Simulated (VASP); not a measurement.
# ZrC (I4/mmm) in VASP: a series of runs

ZrC is run at these levels: PBE; tasks: single point.

Program: VASP 6.6.1. These are calculated values, not measurements. Logs are shortened: lines on timing, memory, paths and dates and some standing lists are left out, and cuts for length are marked.

**1. The cell of the first run**

Symmetry: I4/mmm, No. 139, tetragonal system. Conventional cell: a = 3.374 Å, b = 3.374 Å, c = 4.559 Å, α = 90.00°, β = 90.00°, γ = 90.00°. Within 3.0 Å of Zr (site symmetry 4/mmm) lie 6 C at 2.28 to 2.39 Å. C (site symmetry 4/mmm) has 6 Zr at 2.28 to 2.39 Å within 3.0 Å.

**2. Single point, PBE (strain +0.015 along x and y, -0.030 along z)**

INCAR

```
PREC     = Accurate       # precision mode
ENCUT    = 520            # plane-wave cutoff, eV
EDIFF    = 1E-6           # SCF threshold, eV
ISMEAR   = 0              # smearing method
SIGMA    = 0.15           # smearing width, eV
LREAL    = F              # projectors in reciprocal space
LASPH    = T              # aspherical terms in the spheres
NELM     = 80             # most SCF steps
ALGO     = Normal         # electronic algorithm
ISIF     = 2              # what is computed and relaxed
LWAVE    = F              # write WAVECAR
LCHARG   = F              # write CHGCAR
GGA      = PE             # functional
NBANDS   = 15             # bands
```

KPOINTS

```
regular mesh
0
Gamma
  18 18 18
```

POSCAR

```
ZrC
1.0
    0.0000000000      2.3854631500      2.2797037000
    2.3854631500      0.0000000000      2.2797037000
    2.3854631500      2.3854631500      0.0000000000
Zr C
1 1
Direct
    0.5000000000      0.5000000000      0.5000000000
    0.0000000000      0.0000000000      0.0000000000
```

Potentials or basis: VASP PAW PBE potentials, release 64 (Zr_sv, C).

Command:

```sh
$ cat potpaw_PBE.64/Zr_sv/POTCAR potpaw_PBE.64/C/POTCAR > POTCAR
$ mpirun -np 1 vasp_std > vasp.out
```

OUTCAR:

```text
PREC = Accurate
   ENCUT = 520
   EDIFF = 1E-6
   ISMEAR = 0
   LREAL = F
   LASPH = T
   NELM = 80
   ISIF = 2
   GGA = PE

 ion  position               nearest neighbor table
   1  0.500  0.500  0.500-   2 2.28   2 2.28   2 2.39   2 2.39   2 2.39   2 2.39
   2  0.000  0.000  0.000-   1 2.28   1 2.28   1 2.39   1 2.39   1 2.39   1 2.39

  LATTYP: Found a body centered tetragonal cell.
 ALAT       =     3.3735543393
 C/A-ratio  =     1.3515144389

  Lattice vectors:

 A1 = (   0.0000000000,  -2.3854631500,  -2.2797037000)
 A2 = (   0.0000000000,   2.3854631500,  -2.2797037000)
 A3 = (   2.3854631500,   0.0000000000,   2.2797037000)

Analysis of symmetry for initial positions (statically):
=====================================================================
 Subroutine PRICEL returns:
 Original cell was already a primitive cell.

 Routine SETGRP: Setting up the symmetry group for a
 body centered tetragonal supercell.

 Subroutine GETGRP returns: Found 16 space group operations
 (whereof 16 operations were pure point group operations)
 out of a pool of 16 trial point group operations.

The static configuration has the point symmetry D_4h.

Analysis of symmetry for dynamics (positions and initial velocities):
=====================================================================
 Subroutine PRICEL returns:
 Original cell was already a primitive cell.

 Routine SETGRP: Setting up the symmetry group for a
 body centered tetragonal supercell.

 Subroutine GETGRP returns: Found 16 space group operations
 (whereof 16 operations were pure point group operations)
 out of a pool of 16 trial point group operations.

The dynamic configuration has the point symmetry D_4h.

 Subroutine INISYM returns: Found 16 space group operations
 (whereof 16 operations are pure point group operations),
 and found     1 'primitive' translations

----------------------------------------------------------------------------------------

                                     Primitive cell

  volume of cell :      25.9450

  direct lattice vectors                    reciprocal lattice vectors
     0.000000000  2.385463150  2.279703700    -0.209602902  0.209602902  0.219326748
     2.385463150  0.000000000  2.279703700     0.209602902 -0.209602902  0.219326748
     2.385463150  2.385463150  0.000000000     0.209602902  0.209602902 -0.219326748

  length of vectors
     3.299618675  3.299618675  3.373554339     0.368742425  0.368742425  0.368742425

  position of ions in fractional coordinates (direct lattice)
     0.500000000  0.500000000  0.500000000
     0.000000000  0.000000000  0.000000000

  ion indices of the primitive-cell ions
   primitive index   ion index
                 1           1
                 2           2

----------------------------------------------------------------------------------------

 KPOINTS: regular mesh

Automatic generation of k-mesh.
 Grid dimensions read from file:
 generate k-points for:   18   18   18

 Generating k-lattice:

  Cartesian coordinates                     Fractional coordinates (reciprocal lattice)
    -0.011644606  0.011644606  0.012184819     0.055555556 -0.000000000  0.000000000
     0.011644606 -0.011644606  0.012184819    -0.000000000  0.055555556  0.000000000
     0.011644606  0.011644606 -0.012184819     0.000000000  0.000000000  0.055555556

  Length of vectors
     0.020485690  0.020485690  0.020485690

  Shift w.r.t. Gamma in fractional coordinates (k-lattice)
     0.000000000  0.000000000  0.000000000

 Subroutine IBZKPT returns following result:
 ===========================================

 Found    480 irreducible k-points:

 Following reciprocal coordinates:
            Coordinates               Weight
  0.000000  0.000000  0.000000      1.000000
  0.055556  0.000000  0.000000      8.000000
  0.111111  0.000000  0.000000      8.000000
  0.166667  0.000000  0.000000      8.000000
  0.222222  0.000000  0.000000      8.000000
  0.277778  0.000000  0.000000      8.000000
[... 16 lines left out ...]
 -0.277778  0.055556  0.000000      8.000000
 -0.222222  0.055556  0.000000      8.000000
 [... further k-points ...]
   k-points           NKPTS =    480   k-points in BZ     NKDIM =    480   number of bands    NBANDS=     15
   number of dos      NEDOS =    301   number of ions     NIONS =      2
   total plane-waves  NPLWV =  21952
   dimension x,y,z NGX =    28 NGY =   28 NGZ =   28
   dimension x,y,z NGXF=    56 NGYF=   56 NGZF=   56
   ions per type =               1   1
   NGX,Y,Z   is equivalent  to a cutoff of  14.11, 14.11, 13.80 a.u.
   NGXF,Y,Z  is equivalent  to a cutoff of  28.21, 28.21, 27.60 a.u.
 SYSTEM =  unknown system
   PREC   = accura    normal or accurate (medium, high low for compatibility)
   ISTART =      0    job   : 0-new  1-cont  2-samecut
   ICHARG =      2    charge: 1-file 2-atom 10-const
   ISPIN  =      1    spin polarized calculation?
   LNONCOLLINEAR =      F non collinear calculations
   LSORBIT =      F    spin-orbit coupling
   LASPH  =      T    aspherical Exc in radial PAW
   ENCUT  =  520.0 eV  38.22 Ry    6.18 a.u.   6.14  6.14  6.27*2*pi/ulx,y,z
   NELM   =     80;   NELMIN=  2; NELMDL= -5     # of ELM steps
   EDIFF  = 0.1E-05   stopping-criterion for ELM
   LREAL  =      F    real-space projection
   EDIFFG = 0.1E-04   stopping-criterion for IOM
   NSW    =      0    number of steps for IOM
   IBRION =     -1    ionic relax: 0-MD 1-quasi-New 2-CG
   NFREE  =      0    steps in history (QN), initial steepest desc. (CG)
   ISIF   =      2    stress and relaxation
   ISYM   =      2    0-nonsym 1-usesym 2-fastsym
   POTIM  = 0.5000    time-step for ionic-motion
   TEBEG  =    0.0;   TEEND  =   0.0 temperature during run
   PSTRESS=    0.0 pullay stress
   NELECT =      16.0000    total number of electrons
   NUPDOWN=      -1.0000    fix difference up-down
   EMIN   =  10.00;   EMAX   =-10.00  energy-range for DOS
   EFERMI =   0.00;   METHOD = LEGACY
   ISMEAR =     0;   SIGMA  =   0.15  broadening in eV -4-tet -1-fermi 0-gaus
   EFERMI_NEDOS =   21; number of points for ismear=-14 and -15
   IALGO  =     38    algorithm
   IMIX   =      4    mixing-type and parameters
     AMIX     =   0.40;   BMIX     =  1.00
     AMIX_MAG =   1.60;   BMIX_MAG =  1.00
  volume/ion in A,a.u.               =      12.97        87.54
  Fermi-wavevector in a.u.,A,eV,Ry     =   1.393468  2.633272 26.419140  1.941752
  Thomas-Fermi vector in A             =   2.517111
   LORBIT       =      0    0 simple, 1 ext, 2 COOP (PROOUT), +10 PAW based schemes
   GGA     = PE    functional components
   LHFCALC =     F    Hartree Fock is set to
   AEXX    =    0.0000 exact exchange contribution
   IVDW    =     0    specifies the selected vdW correction
   LEPSILON=     F    determine dielectric tensor
   LRPA    =     F    only Hartree local field effects (RPA)
 non-spin polarized calculation
 Gauss-broadening in eV      SIGMA  =   0.15
  energy-cutoff  :      520.00
  volume of cell :       25.95
 maximum number of plane-waves:       716
 NGX is ok and might be reduce to    28

 number of electron      16.0000000 magnetization

 Free energy of the ion-electron system (eV)
  ---------------------------------------------------
  ext. energy  EPLUGINS =         0.00000000
  ---------------------------------------------------
  free energy    TOTEN  =       -19.42007262 eV

  energy without entropy =      -19.41680558  energy(sigma->0) =      -19.41843910

 E-fermi :   9.6383     XC(G=0): -12.1328

 val. band max:        9.6292750046   @ k =  -0.0556  -0.0000   0.0556
 cond. band min:       9.6490617024   @ k =   0.3333  -0.0000   0.2778
 fundamental gap:      0.0197866977
 Fermi energy:         9.6382631518

 k-point     1 :       0.0000    0.0000    0.0000
  band No.  band energies     occupation
      1     -38.4738      2.00000
      2     -16.1955      2.00000
      3     -16.1955      2.00000
      4     -16.1688      2.00000
      5      -1.6907      2.00000
      6      10.4744      0.00000
      7      10.4744      0.00000
      8      10.5791      0.00000
      9      10.5791      0.00000
     10      10.7254      0.00000
     11      11.0207      0.00000
     12      12.1783      0.00000
     13      12.5561      0.00000
     14      17.1085      0.00000
     15      20.1070      0.00000

 k-point     2 :       0.0556    0.0000    0.0000
  band No.  band energies     occupation
      1     -38.4708      2.00000
      2     -16.2179      2.00000
      3     -16.1988      2.00000
      4     -16.1759      2.00000
      5      -1.6197      2.00000
      6       9.8780      0.02379
      7       9.9768      0.00141
      8      10.2076      0.00000
      9      10.8084      0.00000
     10      10.9918      0.00000
     11      11.2700      0.00000
     12      12.5952      0.00000
     13      12.9862      0.00000
     14      17.2652      0.00000
     15      20.3018      0.00000

 k-point     3 :       0.1111    0.0000    0.0000
  band No.  band energies     occupation
      1     -38.4620      2.00000
      2     -16.2947      2.00000
      3     -16.2083      2.00000
      4     -16.1833      2.00000
      5      -1.4126      2.00000
      6       9.0531      2.00000
      7       9.2915      1.99892
      8       9.5225      1.72492
      9      11.0666      0.00000
     10      11.2334      0.00000
     11      11.6247      0.00000
     12      13.4623      0.00000
     13      13.8844      0.00000
     14      17.6852      0.00000
     15      20.8477      0.00000

 k-point     4 :       0.1667    0.0000    0.0000
  band No.  band energies     occupation
      1     -38.4485      2.00000
      2     -16.4139      2.00000
      3     -16.2229      2.00000
      4     -16.1907      2.00000
      5      -1.0855      2.00000
      6       8.1755      2.00000
      7       8.6269      2.00000
      8       8.8300      2.00000
      9      11.4314      0.00000
     10      11.5573      0.00000
     11      11.9256      0.00000
     12      14.4739      0.00000
     13      14.9336      0.00000
     14      18.2399      0.00000
     15      21.6229      0.00000
[... 307 lines left out ...]
 k-point    22 :      -0.3333    0.0556    0.0000
  band No.  band energies     occupation
      1     -38.3914      2.00000
      2     -16.8681      2.00000
      3     -16.2749      2.00000
      4     -16.2494      2.00000
      5       0.4571      2.00000
      6       5.4606      2.00000
      7       6.9967      2.00000
      8       7.3608      2.00000
      9      12.9729      0.00000
     10      12.9853      0.00000
     11      13.7754      0.00000
     12      18.0392      0.00000
     13      18.2644      0.00000
     14      18.3368      0.00000
     15      23.6241      0.00000

 k-point    23 :      -0.2778    0.0556    0.0000
  band No.  band energies     occupation
      1     -38.4073      2.00000
      2     -16.7413      2.00000
      3     -16.2557      2.00000
      4     -16.2431      2.00000
      5      -0.0381      2.00000
      6       6.1544      2.00000
      7       7.3191      2.00000
      8       7.7765      2.00000
      9      12.3414      0.00000
     10      12.5054      0.00000
     11      13.2915      0.00000
     12      17.0571      0.00000
     13      17.4457      0.00000
     14      18.6961      0.00000
     15      23.1985      0.00000

 k-point    24 :      -0.2222    0.0556    0.0000
  band No.  band energies     occupation
      1     -38.4248      2.00000
      2     -16.5988      2.00000
      3     -16.2363      2.00000
      4     -16.2333      2.00000
      5      -0.5183      2.00000
      6       6.9257      2.00000
      7       7.7484      2.00000
      8       8.2694      2.00000
      9      11.7629      0.00000
     10      12.1280      0.00000
     11      12.8084      0.00000
     12      15.9786      0.00000
     13      16.4359      0.00000
     14      18.6904      0.00000
     15      22.7166      0.00000

 [... further k-points ...]
[... 5 lines left out ...]
  --------------------------------------------------------------------------------------
  -------------------------------------------------------------------------------------
  Total       -0.5551765     -0.5551765      2.3114692      0.0000000      0.0000000      0.0000000
  in kB      -34.2837109    -34.2837109    142.7397318      0.0000000      0.0000000      0.0000000
  external PRESSURE =      24.7241033 kB  Pullay stress =       0.0000000 kB

 VOLUME and BASIS-vectors are now :
 -----------------------------------------------------------------------------
  energy-cutoff  :      520.00
  volume of cell :       25.95
      direct lattice vectors                 reciprocal lattice vectors
     0.000000000  2.385463150  2.279703700    -0.209602902  0.209602902  0.219326748
     2.385463150  0.000000000  2.279703700     0.209602902 -0.209602902  0.219326748
     2.385463150  2.385463150  0.000000000     0.209602902  0.209602902 -0.219326748

 POSITION                                       TOTAL-FORCE (eV/Angst)
 -----------------------------------------------------------------------------------
      2.38546      2.38546      2.27970         0.000000      0.000000      0.000000
      0.00000      0.00000      0.00000        -0.000000     -0.000000     -0.000000
 -----------------------------------------------------------------------------------
    total drift:                                0.000000      0.000000      0.000000

  FREE ENERGIE OF THE ION-ELECTRON SYSTEM (eV)
  ---------------------------------------------------
  free  energy   TOTEN  =       -19.4200726205 eV

  energy  without entropy=      -19.4168055818  energy(sigma->0) =      -19.41843910
```

Run time: 83 s. Hardware: 1 thread of Intel Xeon 6975P-C (Granite Rapids), shared host; peak memory 0.3 GiB.

Results:

| Quantity | Value |
| --- | --- |
| Free energy | -19.4201 eV |
| Pressure | 2.5 GPa |
| Band gap on the k mesh | zero (bands 8 and 9 overlap by 1.59 eV) |

Stress tensor (GPa, compression positive):
```
-3.43  0.00  0.00
 0.00 -3.43  0.00
 0.00  0.00 14.27
```

Caveat: the cell differs from its parent crystal (strain +0.015 along x and y, -0.030 along z); the stress differs along the axes, from -3 to 14 GPa.

**3. Single point, PBE (strain +0.030 along x and y, -0.030 along z)**

INCAR

```
PREC = Accurate
ENCUT = 520
EDIFF = 1E-6
ISMEAR = 0
SIGMA = 0.15
LREAL = F
LASPH = T
NELM = 100
ALGO = Normal
ISIF = 2
LWAVE = F
LCHARG = F
GGA = PE
NBANDS = 15
```

KPOINTS is that of step 2.

POSCAR

```
ZrC
1.0
    0.0000000000      2.4207163000      2.2797037000
    2.4207163000      0.0000000000      2.2797037000
    2.4207163000      2.4207163000      0.0000000000
Zr C
1 1
Direct
    0.5000000000      0.5000000000      0.5000000000
    0.0000000000      0.0000000000      0.0000000000
```

Potentials or basis: VASP PAW PBE potentials, release 64 (Zr_sv, C).

Command:

```sh
$ cat potpaw_PBE.64/Zr_sv/POTCAR potpaw_PBE.64/C/POTCAR > POTCAR
$ mpirun -np 1 vasp_std > vasp.out
```

It took 82 s on 1 thread of Intel Xeon 6975P-C (Granite Rapids), shared host; peak memory 0.31 GiB.

The run converged. Its results:

| Quantity | Value |
| --- | --- |
| Free energy | -19.3868 eV |
| Pressure | -3.3 GPa |
| Band gap on the k mesh | zero (bands 8 and 9 overlap by 1.63 eV) |

Stress tensor (GPa, compression positive):
```
-10.31   0.00   0.00
  0.00 -10.31   0.00
  0.00   0.00  10.83
```

Levels at points of the mesh, in eV from the Fermi level:
```csv
k point,band 4,band 5,band 6,band 7,band 8,band 9,band 10,band 11,band 12,band 13
"(0.00, 0.00, 0.00)",-25.93,-11.23,0.81,0.81,0.89,0.89,1.12,1.45,2.38,2.80
"(0.50, 0.00, 0.00)",-25.98,-8.27,-5.21,-2.93,-2.86,4.12,4.57,5.22,6.35,9.20
"(0.50, 0.50, 0.00)",-26.27,-10.05,-1.76,-1.67,-0.20,-0.20,4.33,5.44,5.44,8.00
"(0.50, 0.00, 0.50)",-26.16,-10.08,-2.32,-1.64,-0.01,0.27,4.16,5.14,5.68,7.51
```

Caveat: the cell differs from its parent crystal (strain +0.030 along x and y, -0.030 along z); the stress differs along the axes, from -10 to 11 GPa.

**4. Single point, PBE (strain +0.030 along x and y, -0.015 along z)**

INCAR

```
SYSTEM = ZrC
PREC = Accurate
ENCUT = 520
EDIFF = 1E-6
ISMEAR = 0
SIGMA = 0.15
LREAL = .False.
LASPH = .True.
NELM = 100
ALGO = Normal
ISIF = 2
LWAVE = .False.
LCHARG = .False.
GGA = PE
NBANDS = 15
```

KPOINTS

```
regular mesh
0
Gamma
  18 18 18
  0 0 0
```

POSCAR

```
ZrC
1.0
    0.0000000000      2.4207163000      2.3149568500
    2.4207163000      0.0000000000      2.3149568500
    2.4207163000      2.4207163000      0.0000000000
Zr C
1 1
Direct
    0.5000000000      0.5000000000      0.5000000000
    0.0000000000      0.0000000000      0.0000000000
```

Command:

```sh
$ cat potpaw_PBE.64/Zr_sv/POTCAR potpaw_PBE.64/C/POTCAR > POTCAR
$ mpirun -np 1 vasp_std > vasp.out
```

It took 84 s on 1 thread of Intel Xeon 6975P-C (Granite Rapids), shared host; peak memory 0.32 GiB.

The run converged. Its results:

```yaml
Free_energy: -19.4040 eV
Pressure: -6.9 GPa
Band_gap_on_the_k_mesh: zero (bands 8 and 9 overlap by 1.56 eV)
```

Stress tensor (GPa, compression positive):
```
-11.71   0.00   0.00
  0.00 -11.71   0.00
  0.00   0.00   2.57
```

Levels at points of the mesh, in eV from the Fermi level:
| k point | band 4 | band 5 | band 6 | band 7 | band 8 | band 9 | band 10 | band 11 | band 12 | band 13 |
| --- | --- | --- | --- | --- | --- | --- | --- | --- | --- | --- |
| (0.00, 0.00, 0.00) | -26.00 | -11.17 | 0.84 | 0.84 | 0.93 | 0.93 | 1.05 | 1.34 | 2.43 | 2.78 |
| (0.50, 0.00, 0.00) | -26.06 | -8.29 | -5.14 | -2.85 | -2.80 | 4.10 | 4.42 | 5.09 | 6.30 | 9.17 |
| (0.50, 0.50, 0.00) | -26.31 | -9.97 | -1.81 | -1.69 | -0.15 | -0.15 | 4.23 | 5.34 | 5.34 | 7.72 |
| (0.50, 0.00, 0.50) | -26.23 | -10.00 | -2.28 | -1.60 | 0.00 | 0.18 | 4.14 | 5.11 | 5.52 | 7.34 |

Caveat: the cell differs from its parent crystal (strain +0.030 along x and y, -0.015 along z); the stress differs along the axes, from -12 to 3 GPa.

**5. Overview**

| cell | gap on the mesh (eV) | pressure (GPa) |
| --- | --- | --- |
| a = 3.300, b = 3.300, c = 3.374 Å, angles 59.3, 59.3, 61.5°, 2 atoms | none | 2.5 |
| a = 3.325, b = 3.325, c = 3.423 Å, angles 59.0, 59.0, 62.0°, 2 atoms | none | -3.3 |
| a = 3.349, b = 3.349, c = 3.423 Å, angles 59.3, 59.3, 61.5°, 2 atoms | none | -6.9 |

Alike in all rows: task single point; level PBE; potentials or basis VASP PAW PBE potentials, release 64 (Zr_sv, C); no spin polarisation; k mesh 18 × 18 × 18; cutoff (eV) 520; smearing gaussian 0.15 eV.

Caveats: the stress differs along the axes, from -3 to 14 GPa (at least some runs); the stress differs along the axes, from -10 to 11 GPa (at least some runs); the stress differs along the axes, from -12 to 3 GPa (at least some runs).

Total energies depend on the potentials used, so only differences within one code and one set of settings carry meaning.
